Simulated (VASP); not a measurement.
Wanted: the native input for a VASP 6.6.1 run.

| Property | Result |
| --- | --- |
| Task | electric field gradients |
| Functional | LDA |
| Potentials or basis | VASP PAW LDA potentials, release 64 (Ta_pv) |
| Cutoff | 400 eV |
| k mesh | 16 × 16 × 16 |
| Occupations | fermi-dirac, width 0.08 eV |
| Spin | no spin polarisation |
| Dipole correction | no |
| Further INCAR settings | ALGO = Normal; EDIFF = 1e-08; NBANDS = 12 |

The structure of Ta lies in POSCAR:

```
Ta
1.0
   -1.6604479037      1.6604479037      1.6604479037
    1.6604479037     -1.6604479037      1.6604479037
    1.6604479037      1.6604479037     -1.6604479037
Ta
1
Direct
    0.0000000000      0.0000000000      0.0000000000
```

The input as run:

INCAR

```
PREC = Accurate
ENCUT = 400
EDIFF = 1E-8
ISMEAR = -1
SIGMA = 0.08
LREAL = F
LASPH = T
NELM = 120
ALGO = Normal
ISIF = 2
LWAVE = F
LCHARG = F
GGA = CA
LEFG = T
NBANDS = 12
GGA_COMPAT = F
```

KPOINTS

```
Automatic mesh
0
Gamma
  16 16 16
```

Potentials or basis: VASP PAW LDA potentials, release 64 (Ta_pv).

Run with:

```console
$ cat potpaw_LDA.64/Ta_pv/POTCAR > POTCAR
$ mpirun -np 1 vasp_std > vasp.out
```

It gave:

```json
{"Pressure": "-11.1 GPa", "Band gap on the k mesh": "zero (an odd number of electrons rules out a gap without spin polarisation)", "Largest electric field gradient by atom": "under 0.05 V/Å² on every atom"}
```

Caveat: the cell stands under tension; spin-orbit coupling is left out, which moves the levels of the heavy elements.

Wall time 11 s on 1 thread of Intel Xeon 8481C, on a shared host, peak memory 0.13 GiB.
